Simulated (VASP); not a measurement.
Crystal: Hf2Si.

```
CELL_PARAMETERS angstrom
-3.27535 3.27535 2.58282
3.27535 -3.27535 2.58282
3.27535 3.27535 -2.58282
ATOMIC_POSITIONS crystal
Hf 0.84351 0.65649 0.50000
Hf 0.34351 0.84351 0.18703
Hf 0.15649 0.34351 0.50000
Hf 0.65649 0.15649 0.81297
Si 0.75000 0.75000 0.00000
Si 0.25000 0.25000 0.00000
```

Base run:

| Property | Result |
| --- | --- |
| Program | VASP 6.6.1 |
| Functional | PBEsol |
| Potentials or basis | VASP PAW PBE potentials, release 64 (Hf_pv, Si) |
| Cutoff | 520 eV |
| k mesh | 10 × 10 × 10 |
| Occupations | fermi-dirac, width 0.3 eV |
| Spin | no spin polarisation |

Its results: band gap on the k mesh zero (bands 24 and 25 overlap by 0.79 eV); pressure -1.9 GPa; largest force 0.252 eV/Å.

Problem. The run is repeated on the same cell with these changes: occupations from fermi-dirac, width 0.3 eV to fermi-dirac, width 0.01 eV. What comes out?

Solution. Band gap on the k mesh zero (bands 24 and 25 overlap by 0.79 eV); pressure -2.6 GPa; largest force 0.037 eV/Å.

Caveats: the PAW data sets were made with another functional, which shifts forces and pressure a little; spin-orbit coupling is left out, which moves the levels of the heavy elements; so wide a smearing shifts energies and pressures (at least some runs).

Of two timed runs behind this (PBEsol single point; inputs of 6 atoms), the shorter took 12 min of wall time and the longer 14 min, on one MPI rank of Intel Xeon 8259CL. Launch command: `mpirun -np 1 vasp_std > vasp.out`. The hosts were shared, so the times are rough.
